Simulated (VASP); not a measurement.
Input of a VASP 6.6.1 run:

File INCAR:

```
PREC = Accurate
ENCUT = 600
EDIFF = 1E-7
ISMEAR = -1
SIGMA = 0.05
LREAL = False
LASPH = True
NELM = 120
ALGO = Normal
ISIF = 3
LWAVE = False
LCHARG = False
GGA = PE
IBRION = 2
NSW = 60
EDIFFG = -0.01
GGA_COMPAT = False
NELMIN = 4
```

The input KPOINTS:

```
regular mesh
0
Gamma
  8 8 8
```

Contents of POSCAR:

```
AlC3
1.0
    3.2100000000      0.0000000000      0.0000000000
    0.0000000000      3.2100000000      0.0000000000
    0.0000000000      0.0000000000      3.2100000000
Al C
1 3
Direct
    0.0000000000      0.0000000000      0.0000000000
    0.0000000000      0.5000000000      0.5000000000
    0.5000000000      0.0000000000      0.5000000000
    0.5000000000      0.5000000000      0.0000000000
```

Potentials or basis: VASP PAW PBE potentials, release 64 (Al, C).

Command:

```sh
$ cat potpaw_PBE.64/Al/POTCAR potpaw_PBE.64/C/POTCAR > POTCAR
$ mpirun -np 1 vasp_std > vasp.out
```

Problem. Predict the band gap on the k mesh.

Solution. Zero (an odd number of electrons rules out a gap without spin polarisation).

Final structure:
```
Al C
1.0
     3.21000    0.00000    0.00000
     0.00000    3.21000    0.00000
     0.00000    0.00000    3.21000
Al C
1 3
Direct
  0.00000 0.00000 0.00000
  0.00000 0.50000 0.50000
  0.50000 0.00000 0.50000
  0.50000 0.50000 0.00000
```

Caveat: the relaxation stopped at its first step, so nothing moved; an odd number of electrons without spin polarisation forces a metal; a magnetic or distorted state may lie lower.

Run time: the PBE cell relaxation behind this (4 atoms in its input) took 13 s on one MPI rank of Intel Xeon 8481C. The host was shared with other jobs, which can slow a run.
